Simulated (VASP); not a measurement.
# Sm3H (Pm-3n) in VASP: single point with PBE

Aim: the single point of Sm3H with PBE.

All numbers are computed with VASP 6.6.1; they aren't measurements. Logs are shortened: lines on timing, memory, paths and dates and some standing lists are left out, and cuts for length are marked.

### 1 The cell of the first run

Symmetry: Pm-3n, No. 223, cubic system. The conventional cell has a = 6.070 Å, b = 6.070 Å, c = 6.070 Å, α = 90.00°, β = 90.00°, γ = 90.00°. Sm (site symmetry -4m2) has 10 Sm at 3.03 to 3.72 Å and 4 H at 3.39 Å within 4.0 Å. Within 4.5 Å of H (site symmetry m-3) lie 12 Sm at 3.39 Å.

### 2 Single point, PBE

POSCAR reads:

```
Sm3H
1.0
    6.0696489004      0.0000000000      0.0000000000
    0.0000000000      6.0696489004      0.0000000000
    0.0000000000      0.0000000000      6.0696489004
Sm H
6 2
Direct
    0.2500000000      0.0000000000      0.5000000000
    0.7500000000      0.0000000000      0.5000000000
    0.0000000000      0.5000000000      0.2500000000
    0.0000000000      0.5000000000      0.7500000000
    0.5000000000      0.7500000000      0.0000000000
    0.5000000000      0.2500000000      0.0000000000
    0.0000000000      0.0000000000      0.0000000000
    0.5000000000      0.5000000000      0.5000000000
```

INCAR.step1 reads:

```
  PREC = Accurate
  ENCUT = 400
  EDIFF = 1E-6
  ISMEAR = 0
  SIGMA = 0.1
  LREAL = F
  LASPH = T
  NELM = 200
  ALGO = Normal
  ISIF = 2
  LWAVE = F
  LCHARG = T
  LMAXMIX = 6
  GGA = PE
  NBANDS = 44
  GGA_COMPAT = F
  NEDOS = 2001
  LORBIT = 11
```

KPOINTS.step1 reads:

```
Automatic mesh
0
Gamma
  6 6 6
```

INCAR.step2 reads:

```
  PREC = Accurate
  ENCUT = 400
  EDIFF = 1E-6
  ISMEAR = -5
  SIGMA = 0.1
  LREAL = F
  LASPH = T
  NELM = 200
  ALGO = Normal
  ISIF = 2
  LWAVE = F
  LCHARG = F
  LMAXMIX = 6
  GGA = PE
  LORBIT = 11
  NEDOS = 1001
  ICHARG = 11
  GGA_COMPAT = F
```

KPOINTS.step2 reads:

```
Automatic mesh
0
Gamma
  9 9 9
```

Potentials or basis: VASP PAW PBE potentials, release 64 (Sm_3, H), 4f in core.

Command:

```console
$ cat potpaw_PBE.64/Sm_3/POTCAR potpaw_PBE.64/H/POTCAR > POTCAR
$ cp INCAR.step1 INCAR
$ cp KPOINTS.step1 KPOINTS
$ mpirun -np 1 vasp_std > vasp.out
$ cp INCAR.step2 INCAR
$ cp KPOINTS.step2 KPOINTS
$ mpirun -np 1 vasp_std > vasp.out
```

OUTCAR:

```text
PREC = Accurate
   ENCUT = 400
   EDIFF = 1E-6
   ISMEAR = -5
   LREAL = F
   LASPH = T
   NELM = 200
   ISIF = 2
   GGA = PE
   LORBIT = 11
   ICHARG = 11

 ion  position               nearest neighbor table
   1  0.250  0.000  0.500-   2 3.03   2 3.03   4 3.72   5 3.72   6 3.72   5 3.72   6 3.72   3 3.72
                             4 3.72   3 3.72
   2  0.750  0.000  0.500-   1 3.03   1 3.03   4 3.72   5 3.72   6 3.72   5 3.72   6 3.72   3 3.72
                             4 3.72   3 3.72
   3  0.000  0.500  0.250-   4 3.03   4 3.03   1 3.72   5 3.72   6 3.72   2 3.72   1 3.72   2 3.72
                             5 3.72   6 3.72
   4  0.000  0.500  0.750-   3 3.03   3 3.03   1 3.72   5 3.72   6 3.72   2 3.72   1 3.72   2 3.72
                             5 3.72   6 3.72
   5  0.500  0.750  0.000-   6 3.03   6 3.03   3 3.72   4 3.72   1 3.72   1 3.72   2 3.72   2 3.72
                             3 3.72   4 3.72
   6  0.500  0.250  0.000-   5 3.03   5 3.03   3 3.72   4 3.72   1 3.72   1 3.72   2 3.72   2 3.72
                             3 3.72   4 3.72
   7  0.000  0.000  0.000-
   8  0.500  0.500  0.500-

  LATTYP: Found a simple cubic cell.
 ALAT       =     6.0696489004

  Lattice vectors:

 A1 = (   6.0696489004,   0.0000000000,   0.0000000000)
 A2 = (   0.0000000000,   6.0696489004,   0.0000000000)
 A3 = (   0.0000000000,   0.0000000000,   6.0696489004)

Analysis of symmetry for initial positions (statically):
=====================================================================
 Subroutine PRICEL returns:
 Original cell was already a primitive cell.

 Routine SETGRP: Setting up the symmetry group for a
 simple cubic supercell.

 Subroutine GETGRP returns: Found 48 space group operations
 (whereof 24 operations were pure point group operations)
 out of a pool of 48 trial point group operations.

The static configuration has the point symmetry T_h .
 The point group associated with its full space group is O_h .

Analysis of symmetry for dynamics (positions and initial velocities):
=====================================================================
 Subroutine PRICEL returns:
 Original cell was already a primitive cell.

 Routine SETGRP: Setting up the symmetry group for a
 simple cubic supercell.

 Subroutine GETGRP returns: Found 48 space group operations
 (whereof 24 operations were pure point group operations)
 out of a pool of 48 trial point group operations.

The dynamic configuration has the point symmetry T_h .
 The point group associated with its full space group is O_h .

 Subroutine INISYM returns: Found 48 space group operations
 (whereof 24 operations are pure point group operations),
 and found     1 'primitive' translations

----------------------------------------------------------------------------------------

                                     Primitive cell

  volume of cell :     223.6097

  direct lattice vectors                    reciprocal lattice vectors
     6.069648900  0.000000000  0.000000000     0.164754175  0.000000000  0.000000000
     0.000000000  6.069648900  0.000000000     0.000000000  0.164754175  0.000000000
     0.000000000  0.000000000  6.069648900     0.000000000  0.000000000  0.164754175

  length of vectors
     6.069648900  6.069648900  6.069648900     0.164754175  0.164754175  0.164754175

  position of ions in fractional coordinates (direct lattice)
     0.250000000  0.000000000  0.500000000
     0.750000000  0.000000000  0.500000000
     0.000000000  0.500000000  0.250000000
     0.000000000  0.500000000  0.750000000
     0.500000000  0.750000000  0.000000000
     0.500000000  0.250000000  0.000000000
     0.000000000  0.000000000  0.000000000
     0.500000000  0.500000000  0.500000000

  ion indices of the primitive-cell ions
   primitive index   ion index
                 1           1
                 2           2
                 3           3
                 4           4
                 5           5
                 6           6
                 7           7
                 8           8

----------------------------------------------------------------------------------------

 KPOINTS: Automatic mesh

Automatic generation of k-mesh.
 Grid dimensions read from file:
 generate k-points for:    9    9    9

 Generating k-lattice:

  Cartesian coordinates                     Fractional coordinates (reciprocal lattice)
     0.018306019  0.000000000  0.000000000     0.111111111  0.000000000  0.000000000
     0.000000000  0.018306019  0.000000000     0.000000000  0.111111111  0.000000000
     0.000000000  0.000000000  0.018306019     0.000000000  0.000000000  0.111111111

  Length of vectors
     0.018306019  0.018306019  0.018306019

  Shift w.r.t. Gamma in fractional coordinates (k-lattice)
     0.000000000  0.000000000  0.000000000

 TETIRR: Found    353 inequivalent tetrahedra from     4374

 Subroutine IBZKPT returns following result:
 ===========================================

 Found     35 irreducible k-points:

 Following reciprocal coordinates:
            Coordinates               Weight
  0.000000  0.000000  0.000000      1.000000
  0.111111  0.000000  0.000000      6.000000
  0.222222  0.000000  0.000000      6.000000
  0.333333  0.000000  0.000000      6.000000
  0.444444  0.000000  0.000000      6.000000
  0.111111  0.111111  0.000000     12.000000
[... 16 lines left out ...]
  0.333333  0.333333  0.111111     24.000000
  0.444444  0.333333  0.111111     48.000000
 [... further k-points ...]
   k-points           NKPTS =     35   k-points in BZ     NKDIM =     35   number of bands    NBANDS=     40
   number of dos      NEDOS =   1001   number of ions     NIONS =      8
   total plane-waves  NPLWV =  64000
   dimension x,y,z NGX =    40 NGY =   40 NGZ =   40
   dimension x,y,z NGXF=    80 NGYF=   80 NGZF=   80
   ions per type =               6   2
   NGX,Y,Z   is equivalent  to a cutoff of  10.96, 10.96, 10.96 a.u.
   NGXF,Y,Z  is equivalent  to a cutoff of  21.91, 21.91, 21.91 a.u.
 SYSTEM =  unknown system
   PREC   = accura    normal or accurate (medium, high low for compatibility)
   ISTART =      0    job   : 0-new  1-cont  2-samecut
   ICHARG =     11    charge: 1-file 2-atom 10-const
   ISPIN  =      1    spin polarized calculation?
   LNONCOLLINEAR =      F non collinear calculations
   LSORBIT =      F    spin-orbit coupling
   LASPH  =      T    aspherical Exc in radial PAW
   ENCUT  =  400.0 eV  29.40 Ry    5.42 a.u.   9.90  9.90  9.90*2*pi/ulx,y,z
   NELM   =    200;   NELMIN=  2; NELMDL=  0     # of ELM steps
   EDIFF  = 0.1E-05   stopping-criterion for ELM
   LREAL  =      F    real-space projection
[... 7 lines left out ...]
   TEBEG  =    0.0;   TEEND  =   0.0 temperature during run
   PSTRESS=    0.0 pullay stress
   NELECT =      68.0000    total number of electrons
   NUPDOWN=      -1.0000    fix difference up-down
   EMIN   =  10.00;   EMAX   =-10.00  energy-range for DOS
   EFERMI =   0.00;   METHOD = LEGACY
   ISMEAR =    -5;   SIGMA  =   0.10  broadening in eV -4-tet -1-fermi 0-gaus
   EFERMI_NEDOS =   21; number of points for ismear=-14 and -15
   IALGO  =     38    algorithm
   IMIX   =      4    mixing-type and parameters
     AMIX     =   0.40;   BMIX     =  1.00
     AMIX_MAG =   1.60;   BMIX_MAG =  1.00
  volume/ion in A,a.u.               =      27.95       188.62
  Fermi-wavevector in a.u.,A,eV,Ry     =   1.100899  2.080398 16.489977  1.211979
  Thomas-Fermi vector in A             =   2.237318
   LORBIT       =     11    0 simple, 1 ext, 2 COOP (PROOUT), +10 PAW based schemes
   GGA     = PE    functional components
   LHFCALC =     F    Hartree Fock is set to
   AEXX    =    0.0000 exact exchange contribution
   IVDW    =     0    specifies the selected vdW correction
   LEPSILON=     F    determine dielectric tensor
   LRPA    =     F    only Hartree local field effects (RPA)
 non-spin polarized calculation
 Fermi weights with tetrahedron method with Bloechl corrections
  energy-cutoff  :      400.00
  volume of cell :      223.61
 maximum number of plane-waves:      4092
 NGX is ok and might be reduce to    40

 number of electron      67.9999980 magnetization

 Free energy of the ion-electron system (eV)
  ---------------------------------------------------
  ext. energy  EPLUGINS =         0.00000000
  ---------------------------------------------------
  free energy    TOTEN  =       -29.69311708 eV

  energy without entropy =      -29.69311708  energy(sigma->0) =      -29.69311708

 E-fermi :   2.6311     XC(G=0):  -9.4156

 val. band max:        2.6554432985   @ k =   0.4444   0.2222   0.0000
 cond. band min:       2.5916723629   @ k =   0.3333   0.0000   0.0000
 fundamental gap:     -0.0637709356
 Fermi energy:         2.6311424115

 k-point     1 :       0.0000    0.0000    0.0000
  band No.  band energies     occupation
      1     -38.6122      2.00000
      2     -38.5445      2.00000
      3     -38.5445      2.00000
      4     -38.3378      2.00000
      5     -38.3378      2.00000
      6     -38.3378      2.00000
[... 32 lines left out ...]
     39       3.1842      0.00000
     40       3.2009      0.00000

 k-point     2 :       0.1111    0.0000    0.0000
  band No.  band energies     occupation
      1     -38.6088      2.00000
      2     -38.5460      2.00000
      3     -38.5399      2.00000
      4     -38.3448      2.00000
      5     -38.3378      2.00000
      6     -38.3378      2.00000
[... 32 lines left out ...]
     39       3.0008      0.00000
     40       3.3742      0.00000

 k-point     3 :       0.2222    0.0000    0.0000
  band No.  band energies     occupation
      1     -38.5998      2.00000
      2     -38.5505      2.00000
      3     -38.5256      2.00000
      4     -38.3647      2.00000
      5     -38.3378      2.00000
      6     -38.3378      2.00000
[... 32 lines left out ...]
     39       2.7514      0.00000
     40       3.3497      0.00000

 k-point     4 :       0.3333    0.0000    0.0000
  band No.  band energies     occupation
      1     -38.5884      2.00000
      2     -38.5575      2.00000
      3     -38.5010      2.00000
      4     -38.3948      2.00000
      5     -38.3378      2.00000
      6     -38.3378      2.00000
[... 32 lines left out ...]
     39       2.9529      0.00000
     40       3.2839      0.00000
[... 772 lines left out ...]
     39       3.4632      0.00000
     40       3.5616      0.00000

 k-point    23 :       0.3333    0.3333    0.1111
  band No.  band energies     occupation
      1     -38.5655      2.00000
      2     -38.5234      2.00000
      3     -38.4959      2.00000
      4     -38.4007      2.00000
      5     -38.3901      2.00000
      6     -38.3448      2.00000
[... 32 lines left out ...]
     39       3.5911      0.00000
     40       3.6481      0.00000

 k-point    24 :       0.4444    0.3333    0.1111
  band No.  band energies     occupation
      1     -38.5621      2.00000
      2     -38.5171      2.00000
      3     -38.4697      2.00000
      4     -38.4332      2.00000
      5     -38.3942      2.00000
      6     -38.3449      2.00000
[... 32 lines left out ...]
     39       3.7190      0.00000
     40       3.7855      0.00000

 [... further k-points ...]

------------------------ aborting loop because EDIFF is reached ----------------------------------------

  FORCE on cell =-STRESS in cart. coord.  units (eV):
  Direction    XX          YY          ZZ          XY          YZ          ZX
  --------------------------------------------------------------------------------------
  -------------------------------------------------------------------------------------
  Total        0.3400907      0.3400907      0.3400907     -0.0000000      0.0000000      0.0000000
  in kB        2.4367703      2.4367703      2.4367703     -0.0000000      0.0000000      0.0000000
  external PRESSURE =       2.4367703 kB  Pullay stress =       0.0000000 kB

 VOLUME and BASIS-vectors are now :
 -----------------------------------------------------------------------------
  energy-cutoff  :      400.00
  volume of cell :      223.61
      direct lattice vectors                 reciprocal lattice vectors
     6.069648900  0.000000000  0.000000000     0.164754175  0.000000000  0.000000000
     0.000000000  6.069648900  0.000000000     0.000000000  0.164754175  0.000000000
     0.000000000  0.000000000  6.069648900     0.000000000  0.000000000  0.164754175

 POSITION                                       TOTAL-FORCE (eV/Angst)
 -----------------------------------------------------------------------------------
      1.51741      0.00000      3.03482         0.000000      0.000000     -0.000000
      4.55224      0.00000      3.03482        -0.000000      0.000000     -0.000000
      0.00000      3.03482      1.51741        -0.000000     -0.000000     -0.000000
      0.00000      3.03482      4.55224         0.000000     -0.000000      0.000000
      3.03482      4.55224      0.00000         0.000000      0.000000      0.000000
      3.03482      1.51741      0.00000        -0.000000     -0.000000     -0.000000
      0.00000      0.00000      0.00000        -0.000000     -0.000000      0.000000
      3.03482      3.03482      3.03482        -0.000000     -0.000000      0.000000
 -----------------------------------------------------------------------------------
    total drift:                                0.000000     -0.000000      0.000000

  FREE ENERGIE OF THE ION-ELECTRON SYSTEM (eV)
  ---------------------------------------------------
  free  energy   TOTEN  =       -29.6931170754 eV

  energy  without entropy=      -29.6931170754  energy(sigma->0) =      -29.69311708

 total charge

# of ion       s       p       d       tot
------------------------------------------
    1        2.219   5.862   1.086   9.167
    2        2.219   5.862   1.086   9.167
    3        2.219   5.862   1.086   9.167
    4        2.219   5.862   1.086   9.167
    5        2.219   5.862   1.086   9.167
    6        2.219   5.862   1.086   9.167
    7        0.395   0.003   0.000   0.398
    8        0.395   0.003   0.000   0.398
--------------------------------------------------
tot         14.105  35.178   6.514  55.797
```

Wall time 2.7 min (1 thread of Intel Xeon 6975P-C (Granite Rapids), shared host); peak memory 0.32 GiB.

Results:

```
Valence electrons inside the program's atomic spheres : Sm 9.17; H 0.40
```

Levels at points of the mesh, in eV from the Fermi level:
```
           k point  band 32  band 33  band 34  band 35  band 36  band 37
(0.00, 0.00, 0.00)    -0.97    -0.18    -0.18    -0.18    -0.04     0.55
```

Caveat: spin-orbit coupling is left out, which moves the levels of the heavy elements; the 4f electrons are frozen in the core, so they carry no moment and show no levels. Spin polarisation is off, so any magnetic state and its effect on volume and gap are missing.
